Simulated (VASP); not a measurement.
Here is a VASP 6.6.1 calculation.

File INCAR:

```
PREC = Accurate ; ENCUT = 600
EDIFF = 1E-7 ; ISMEAR = 0
SIGMA = 0.15 ; LREAL = False
LASPH = True ; NELM = 60
ALGO = Fast ; ISIF = 3
LWAVE = False ; LCHARG = False
GGA = PE ; IBRION = 2
NSW = 100 ; EDIFFG = -0.01
```

The input KPOINTS:

```
regular mesh
0
Gamma
  14 14 14
```

File POSCAR:

```
Mg
1.0
   -1.8698369856      1.8312059174      1.8157180568
    1.6125217692     -1.9013734764      1.6142273563
    1.9226972735      1.9542337643     -1.8912632750
Mg
1
Direct
    0.0000000000      0.0000000000      0.0000000000
```

Potentials or basis: VASP PAW PBE potentials, release 64 (Mg).

The run is started by

```sh
$ cat potpaw_PBE.64/Mg/POTCAR > POTCAR
$ mpirun -np 1 vasp_std > vasp.out
```

(1) Predict the relaxed cell.

(2) What does it give for the relaxed volume?

(3) What does it give for the band gap on the k mesh?

## Answers

(1) a = 3.197 Å, b = 3.197 Å, c = 3.196 Å, α = 119.99°, β = 90.02°, γ = 120.02°.

(2) 23.09 Å³/atom.

(3) zero (bands 1 and 2 overlap by 2.29 eV).

The PBE cell relaxation behind this took 45 min of wall time on one MPI rank of AMD EPYC 7R43 (Zen 3). The host was shared with other jobs.
